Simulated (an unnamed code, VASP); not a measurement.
Two plane-wave programs on MgZrC

```
Mg Zr C
1.0
     3.40564    0.00000    0.00000
     0.00000    5.40155    0.00000
     0.00000    0.00000    5.33508
Mg Zr C
2 2 2
Direct
  0.50000 0.58570 0.43056
  0.00000 0.41430 0.93056
  0.50000 0.91956 0.88856
  0.00000 0.08044 0.38856
  0.50000 0.24137 0.18092
  0.00000 0.75863 0.68092
```

Change from the starting cell: the structure that the rattled cell fell into.

Alike in both runs: functional PBE; k mesh 12 × 8 × 8; occupations gaussian, width 0.1 eV; no spin polarisation.

The unnamed code relaxed the structure, and its values are those at the end. VASP's run is a single point on that final structure, the one shown.

```csv
,VASP,unnamed code
version,VASP 6.6.1,unnamed code
potentials or method,"VASP PAW PBE potentials, release 64 (Mg, Zr_sv, C), cutoff 520 eV","scalar-relativistic, plane waves, PAW"
valence electrons in the cell,36,52
```

```csv
,VASP,unnamed code,unnamed code less VASP
gap on the k mesh at the Fermi level (eV),none,none,-
pressure (GPa),0.0,0.0,+0.03
rms of the force components (eV/Å),0.007,0.002,-0.0046
```

A gap of «none» marks a metal or a gap that the smearing closes. With one functional, cell and mesh, what is left measures potentials, basis and numerics. VASP's potentials hold 36 valence electrons a cell and the unnamed code's 52, so a difference there can come from the potentials and not from the codes.

Time and hardware:

|  | unnamed code | VASP |
| --- | --- | --- |
| wall time | 190 s | not given |
| run on | 1 thread | 1 core |
| processor | Arm Neoverse V1 | Intel Xeon 6975P-C (Granite Rapids) |
| launch command | `dft run input.yaml --threads 1 --pin off --max-ram 2560MiB --backend cpu --events-out ev --progress --plain --runs-dir out` | `mpirun -np 1 vasp_std > vasp.out` |

Each run was timed once on a host shared with other jobs, which can slow it. The unnamed code's time covers its whole relaxation, of 4 steps. The unnamed code was a development build.
